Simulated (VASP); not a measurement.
# BAs (F-43m) in VASP: single point with PBE

Aim: the single point of BAs with PBE.

Program: VASP 6.6.1. These are calculated values, not measurements. Logs are shortened: lines on timing, memory, paths and dates and some standing lists are left out, and cuts for length are marked.

## 1. The cell of the first run

It takes space group F-43m (No. 216, cubic). The conventional cell has a = 4.778 Å, b = 4.778 Å, c = 4.778 Å, α = 90.00°, β = 90.00°, γ = 90.00°. B (site symmetry -43m) has 4 As at 2.07 Å within 2.7 Å. Within 2.7 Å of As (site symmetry -43m) lie 4 B at 2.07 Å.

## 2. Single point, PBE

Input file INCAR:

```
SYSTEM = BAs
PREC = Accurate ; ENCUT = 500
EDIFF = 1E-6 ; ISMEAR = 0
SIGMA = 0.01 ; LREAL = .FALSE.
LASPH = .TRUE. ; NELM = 120
ALGO = Normal ; ISIF = 2
LWAVE = .FALSE. ; LCHARG = .FALSE.
GGA = PE ; NBANDS = 11
GGA_COMPAT = .FALSE.
```

Input file KPOINTS:

```
Automatic mesh
0
G
  12 12 12
  0 0 0
```

Input file POSCAR:

```
BAs
1.0
    0.0000000000      2.3889000000      2.3889000000
    2.3889000000      0.0000000000      2.3889000000
    2.3889000000      2.3889000000      0.0000000000
B As
1 1
Direct
    0.0000000000      0.0000000000      0.0000000000
    0.2500000000      0.2500000000      0.2500000000
```

Potentials or basis: VASP PAW PBE potentials, release 64 (B, As).

Run with:

```bash
cat potpaw_PBE.64/B/POTCAR potpaw_PBE.64/As/POTCAR > POTCAR
mpirun -np 1 vasp_std > vasp.out
```

OUTCAR:

```text
SYSTEM = BAs
   PREC = Accurate
   ENCUT = 500
   EDIFF = 1E-6
   ISMEAR = 0
   LREAL = .FALSE.
   LASPH = .TRUE.
   NELM = 120
   ISIF = 2
   GGA = PE

 ion  position               nearest neighbor table
   1  0.000  0.000  0.000-   2 2.07   2 2.07   2 2.07   2 2.07
   2  0.250  0.250  0.250-   1 2.07   1 2.07   1 2.07   1 2.07

  LATTYP: Found a face centered cubic cell.
 ALAT       =     4.7778000000

  Lattice vectors:

 A1 = (   0.0000000000,   2.3889000000,   2.3889000000)
 A2 = (   2.3889000000,   0.0000000000,   2.3889000000)
 A3 = (   2.3889000000,   2.3889000000,   0.0000000000)

Analysis of symmetry for initial positions (statically):
=====================================================================
 Subroutine PRICEL returns:
 Original cell was already a primitive cell.

 Routine SETGRP: Setting up the symmetry group for a
 face centered cubic supercell.

 Subroutine GETGRP returns: Found 24 space group operations
 (whereof 24 operations were pure point group operations)
 out of a pool of 48 trial point group operations.

The static configuration has the point symmetry T_d .

Analysis of symmetry for dynamics (positions and initial velocities):
=====================================================================
 Subroutine PRICEL returns:
 Original cell was already a primitive cell.

 Routine SETGRP: Setting up the symmetry group for a
 face centered cubic supercell.

 Subroutine GETGRP returns: Found 24 space group operations
 (whereof 24 operations were pure point group operations)
 out of a pool of 48 trial point group operations.

The dynamic configuration has the point symmetry T_d .

 Subroutine INISYM returns: Found 24 space group operations
 (whereof 24 operations are pure point group operations),
 and found     1 'primitive' translations

----------------------------------------------------------------------------------------

                                     Primitive cell

  volume of cell :      27.2662

  direct lattice vectors                    reciprocal lattice vectors
     0.000000000  2.388900000  2.388900000    -0.209301352  0.209301352  0.209301352
     2.388900000  0.000000000  2.388900000     0.209301352 -0.209301352  0.209301352
     2.388900000  2.388900000  0.000000000     0.209301352  0.209301352 -0.209301352

  length of vectors
     3.378414779  3.378414779  3.378414779     0.362520576  0.362520576  0.362520576

  position of ions in fractional coordinates (direct lattice)
     0.000000000  0.000000000  0.000000000
     0.250000000  0.250000000  0.250000000

  ion indices of the primitive-cell ions
   primitive index   ion index
                 1           1
                 2           2

----------------------------------------------------------------------------------------

 KPOINTS: Automatic mesh

Automatic generation of k-mesh.
 Grid dimensions read from file:
 generate k-points for:   12   12   12

 Generating k-lattice:

  Cartesian coordinates                     Fractional coordinates (reciprocal lattice)
    -0.017441779  0.017441779  0.017441779     0.083333333  0.000000000  0.000000000
     0.017441779 -0.017441779  0.017441779     0.000000000  0.083333333  0.000000000
     0.017441779  0.017441779 -0.017441779     0.000000000  0.000000000  0.083333333

  Length of vectors
     0.030210048  0.030210048  0.030210048

  Shift w.r.t. Gamma in fractional coordinates (k-lattice)
     0.000000000  0.000000000  0.000000000

 Subroutine IBZKPT returns following result:
 ===========================================

 Found     72 irreducible k-points:

 Following reciprocal coordinates:
            Coordinates               Weight
  0.000000  0.000000  0.000000      1.000000
  0.083333  0.000000  0.000000      8.000000
  0.166667  0.000000  0.000000      8.000000
  0.250000  0.000000  0.000000      8.000000
  0.333333  0.000000  0.000000      8.000000
  0.416667  0.000000  0.000000      8.000000
[... 16 lines left out ...]
  0.500000  0.166667  0.000000     24.000000
 -0.416667  0.166667  0.000000     24.000000
 [... further k-points ...]
   k-points           NKPTS =     72   k-points in BZ     NKDIM =     72   number of bands    NBANDS=     11
   number of dos      NEDOS =    301   number of ions     NIONS =      2
   total plane-waves  NPLWV =  21952
   dimension x,y,z NGX =    28 NGY =   28 NGZ =   28
   dimension x,y,z NGXF=    56 NGYF=   56 NGZF=   56
   ions per type =               1   1
   NGX,Y,Z   is equivalent  to a cutoff of  13.78, 13.78, 13.78 a.u.
   NGXF,Y,Z  is equivalent  to a cutoff of  27.56, 27.56, 27.56 a.u.
 SYSTEM =  BAs
   PREC   = accura    normal or accurate (medium, high low for compatibility)
   ISTART =      0    job   : 0-new  1-cont  2-samecut
   ICHARG =      2    charge: 1-file 2-atom 10-const
   ISPIN  =      1    spin polarized calculation?
   LNONCOLLINEAR =      F non collinear calculations
   LSORBIT =      F    spin-orbit coupling
   LASPH  =      T    aspherical Exc in radial PAW
   ENCUT  =  500.0 eV  36.75 Ry    6.06 a.u.   6.16  6.16  6.16*2*pi/ulx,y,z
   NELM   =    120;   NELMIN=  2; NELMDL= -5     # of ELM steps
   EDIFF  = 0.1E-05   stopping-criterion for ELM
   LREAL  =      F    real-space projection
   EDIFFG = 0.1E-04   stopping-criterion for IOM
   NSW    =      0    number of steps for IOM
   IBRION =     -1    ionic relax: 0-MD 1-quasi-New 2-CG
   NFREE  =      0    steps in history (QN), initial steepest desc. (CG)
   ISIF   =      2    stress and relaxation
   ISYM   =      2    0-nonsym 1-usesym 2-fastsym
   POTIM  = 0.5000    time-step for ionic-motion
   TEBEG  =    0.0;   TEEND  =   0.0 temperature during run
   PSTRESS=    0.0 pullay stress
   NELECT =       8.0000    total number of electrons
   NUPDOWN=      -1.0000    fix difference up-down
   EMIN   =  10.00;   EMAX   =-10.00  energy-range for DOS
   EFERMI =   0.00;   METHOD = LEGACY
   ISMEAR =     0;   SIGMA  =   0.01  broadening in eV -4-tet -1-fermi 0-gaus
   EFERMI_NEDOS =   21; number of points for ismear=-14 and -15
   IALGO  =     38    algorithm
   IMIX   =      4    mixing-type and parameters
     AMIX     =   0.40;   BMIX     =  1.00
     AMIX_MAG =   1.60;   BMIX_MAG =  1.00
  volume/ion in A,a.u.               =      13.63        92.00
  Fermi-wavevector in a.u.,A,eV,Ry     =   1.087836  2.055712 16.100967  1.183388
  Thomas-Fermi vector in A             =   2.224004
   LORBIT       =      0    0 simple, 1 ext, 2 COOP (PROOUT), +10 PAW based schemes
   GGA     = PE    functional components
   LHFCALC =     F    Hartree Fock is set to
   AEXX    =    0.0000 exact exchange contribution
   IVDW    =     0    specifies the selected vdW correction
   LEPSILON=     F    determine dielectric tensor
   LRPA    =     F    only Hartree local field effects (RPA)
 non-spin polarized calculation
 Gauss-broadening in eV      SIGMA  =   0.01
  energy-cutoff  :      500.00
  volume of cell :       27.27
 maximum number of plane-waves:       704
 NGX is ok and might be reduce to    28
   NGX = 13   NGY = 13   NGZ = 13

 number of electron       8.0000000 magnetization

 Free energy of the ion-electron system (eV)
  ---------------------------------------------------
  ext. energy  EPLUGINS =         0.00000000
  ---------------------------------------------------
  free energy    TOTEN  =       -11.40675483 eV

  energy without entropy =      -11.40675483  energy(sigma->0) =      -11.40675483

 E-fermi :   6.2372     XC(G=0): -10.5822

 val. band max:        6.1206712812   @ k =   0.0000   0.0000   0.0000
 cond. band min:       7.3042141741   @ k =   0.4167   0.4167   0.0000
 fundamental gap:      1.1835428928
 Fermi energy:         6.2371685503

 k-point     1 :       0.0000    0.0000    0.0000
  band No.  band energies     occupation
      1      -9.2760      2.00000
      2       6.1207      2.00000
      3       6.1207      2.00000
      4       6.1207      2.00000
      5       9.3966      0.00000
      6       9.3966      0.00000
      7       9.3966      0.00000
      8      10.8010      0.00000
      9      15.7010      0.00000
     10      19.0692      0.00000
     11      19.0692      0.00000

 k-point     2 :       0.0833    0.0000    0.0000
  band No.  band energies     occupation
      1      -9.1619      2.00000
      2       5.0822      2.00000
      3       5.9020      2.00000
      4       5.9020      2.00000
      5       9.5446      0.00000
      6       9.6842      0.00000
      7       9.6842      0.00000
      8      11.4273      0.00000
      9      16.1619      0.00000
     10      18.2040      0.00000
     11      18.2040      0.00000

 k-point     3 :       0.1667    0.0000    0.0000
  band No.  band energies     occupation
      1      -8.8233      2.00000
      2       3.1634      2.00000
      3       5.4393      2.00000
      4       5.4393      2.00000
      5       9.4198      0.00000
      6      10.2829      0.00000
      7      10.2829      0.00000
      8      12.7655      0.00000
      9      17.1217      0.00000
     10      17.4101      0.00000
     11      17.4101      0.00000

 k-point     4 :       0.2500    0.0000    0.0000
  band No.  band energies     occupation
      1      -8.2750      2.00000
      2       1.1832      2.00000
      3       4.9722      2.00000
      4       4.9722      2.00000
      5       9.1841      0.00000
      6      10.7715      0.00000
      7      10.7715      0.00000
      8      14.0158      0.00000
      9      17.3485      0.00000
     10      17.3485      0.00000
     11      17.4140      0.00000

 k-point     5 :       0.3333    0.0000    0.0000
  band No.  band energies     occupation
      1      -7.5579      2.00000
      2      -0.6184      2.00000
      3       4.6055      2.00000
      4       4.6055      2.00000
      5       8.9813      0.00000
      6      10.9483      0.00000
      7      10.9483      0.00000
      8      14.7993      0.00000
      9      17.6116      0.00000
     10      18.1438      0.00000
     11      18.1438      0.00000
[... 211 lines left out ...]
 k-point    21 :       0.3333    0.1667    0.0000
  band No.  band energies     occupation
      1      -7.6597      2.00000
      2       0.6457      2.00000
      3       3.4892      2.00000
      4       3.6056      2.00000
      5       8.8528      0.00000
      6      11.4060      0.00000
      7      12.5712      0.00000
      8      12.8483      0.00000
      9      17.2312      0.00000
     10      19.5056      0.00000
     11      20.0001      0.00000

 k-point    22 :       0.4167    0.1667    0.0000
  band No.  band energies     occupation
      1      -6.9197      2.00000
      2      -0.9347      2.00000
      3       2.9233      2.00000
      4       3.4707      2.00000
      5       9.0477      0.00000
      6      11.6648      0.00000
      7      12.7726      0.00000
      8      13.1329      0.00000
      9      17.8843      0.00000
     10      19.9785      0.00000
     11      20.9124      0.00000

 k-point    23 :       0.5000    0.1667    0.0000
  band No.  band energies     occupation
      1      -6.2376      2.00000
      2      -2.0853      2.00000
      3       2.4636      2.00000
      4       3.5314      2.00000
      5       9.1592      0.00000
      6      11.6621      0.00000
      7      12.4880      0.00000
      8      14.4060      0.00000
      9      17.8292      0.00000
     10      20.5631      0.00000
     11      20.8345      0.00000

 k-point    24 :      -0.4167    0.1667    0.0000
  band No.  band energies     occupation
      1      -6.1089      2.00000
      2      -2.2740      2.00000
      3       2.1674      2.00000
      4       3.7792      2.00000
      5       9.3555      0.00000
      6      11.6593      0.00000
      7      12.1608      0.00000
      8      15.3367      0.00000
      9      17.6819      0.00000
     10      19.0161      0.00000
     11      20.6027      0.00000

 [... further k-points ...]
[... 5 lines left out ...]
  --------------------------------------------------------------------------------------
  -------------------------------------------------------------------------------------
  Total        0.5712196      0.5712196      0.5712196      0.0000000      0.0000000      0.0000000
  in kB       33.5652424     33.5652424     33.5652424      0.0000000      0.0000000      0.0000000
  external PRESSURE =      33.5652424 kB  Pullay stress =       0.0000000 kB

 VOLUME and BASIS-vectors are now :
 -----------------------------------------------------------------------------
  energy-cutoff  :      500.00
  volume of cell :       27.27
      direct lattice vectors                 reciprocal lattice vectors
     0.000000000  2.388900000  2.388900000    -0.209301352  0.209301352  0.209301352
     2.388900000  0.000000000  2.388900000     0.209301352 -0.209301352  0.209301352
     2.388900000  2.388900000  0.000000000     0.209301352  0.209301352 -0.209301352

 POSITION                                       TOTAL-FORCE (eV/Angst)
 -----------------------------------------------------------------------------------
      0.00000      0.00000      0.00000        -0.000000     -0.000000     -0.000000
      1.19445      1.19445      1.19445         0.000000      0.000000      0.000000
 -----------------------------------------------------------------------------------
    total drift:                               -0.000000     -0.000000     -0.000000

  FREE ENERGIE OF THE ION-ELECTRON SYSTEM (eV)
  ---------------------------------------------------
  free  energy   TOTEN  =       -11.4067548272 eV

  energy  without entropy=      -11.4067548272  energy(sigma->0) =      -11.40675483
```

It took 26 s on 1 thread of Intel Xeon Platinum 8259CL at 2.50GHz (Skylake/Cascade Lake), shared host; peak memory 0.17 GiB.

Results:

| Property | Result |
| --- | --- |
| Free energy | -11.4068 eV |
| Pressure | 3.4 GPa |
| Band gap on the k mesh | 1.18 eV (least direct gap 3.28 eV) |

Caveat: the cell stands under pressure.
